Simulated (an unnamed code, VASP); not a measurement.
**Hg in VASP and in the unnamed code**

The input POSCAR:

```
Hg
1.0
    3.1954827370      0.0000000000      0.0000000000
   -1.5977413685      2.7673692276      0.0000000000
    0.0000000000      0.0000000000      5.2182233095
Hg
2
Direct
    0.3333333333      0.6666666667      0.2500000000
    0.6666666667      0.3333333333      0.7500000000
```

The input INCAR.step1:

```
  PREC = Accurate
  ENCUT = 600
  ISMEAR = -1
  SIGMA = 0.1
  LREAL = False
  LASPH = True
  NELM = 100
  GGA = PE
  ALGO = Normal
  EDIFF = 1E-4
  LWAVE = True
  LCHARG = False
```

INCAR.step2

```
  PREC = Accurate
  ENCUT = 600
  EDIFF = 1E-6
  ISMEAR = -1
  SIGMA = 0.1
  LREAL = False
  LASPH = True
  NELM = 100
  ALGO = Normal
  ISIF = 3
  LWAVE = False
  LCHARG = False
  METAGGA = R2SCAN
  LMIXTAU = True
  IBRION = 2
  NSW = 80
  EDIFFG = -0.01
  ISTART = 1
```

The input KPOINTS:

```
regular mesh
0
Gamma
  11 11 6
```

Input for the unnamed code:

```yaml
crystal:
  lattice:
    - [3.195482737, 0.0, 0.0]
    - [-1.5977413685, 2.7673692276, 0.0]
    - [0.0, 0.0, 5.2182233095]
  atoms:
    - { symbol: Hg, position: [0.3333333333, 0.6666666667, 0.25] }
    - { symbol: Hg, position: [0.6666666667, 0.3333333333, 0.75] }
hamiltonian:
  xc: r2scan
  pseudopotentials:
    kind: paw
    paw:
      Hg: "pseudopotentials/Hg.paw"
basis:
  ecutwfc: 500
  fft_grid_basis: typed
kpoints:
  mp_grid: { grid: [11, 11, 6], shift: [0, 0, 0] }
magnetization:
  spin_polarized: false
scf:
  occupations: { method: fermi_dirac, width: 0.1 }
relax:
  max_steps: 60
  f_tol: 0.01
  cell: {}
```

Alike in both runs: task relaxation of cell and atoms; functional r2SCAN; k mesh 11 × 11 × 6; occupations fermi-dirac, width 0.1 eV; no spin polarisation.

|  | VASP | unnamed code |
| --- | --- | --- |
| version | VASP 6.6.1 | unnamed code |
| potentials or method | VASP PAW PBE potentials, release 64 (Hg), cutoff 600 eV | plane waves (500 eV) with PAW, scalar-relativistic |
| valence electrons in the cell | 24 | 40 |

```csv
,VASP,unnamed code,unnamed code less VASP
relaxed volume (Å³/atom),28.16,27.76,-0.402
relaxed cell length with the largest relative difference (Å),3.443,3.423,-0.0202
```

VASP's potentials were made for PBE, not for r2SCAN. VASP's potentials hold 24 valence electrons a cell and the unnamed code's 40, so a difference there can come from the potentials and not from the codes.

Spin-orbit coupling is off throughout. Noted on VASP's run: the volume moved by over 15 %.

Time and hardware:

|  | VASP | unnamed code |
| --- | --- | --- |
| wall time | not given | 57 s |
| run on | 1 core | 1 thread |
| processor | virtual AMD Turin | Intel Xeon Platinum 8259CL (Skylake/Cascade Lake) |
| launch command | `mpirun -np 1 vasp_std > vasp.out` | `dft run input.yaml --threads 1 --pin off --max-ram 3584MiB --backend cpu --events-out ev --progress --plain --runs-dir out` |

Each time is that of a single run on a host shared with other jobs, which can slow it. The unnamed code's time covers its whole relaxation, of 7 steps. The unnamed code was a development build.
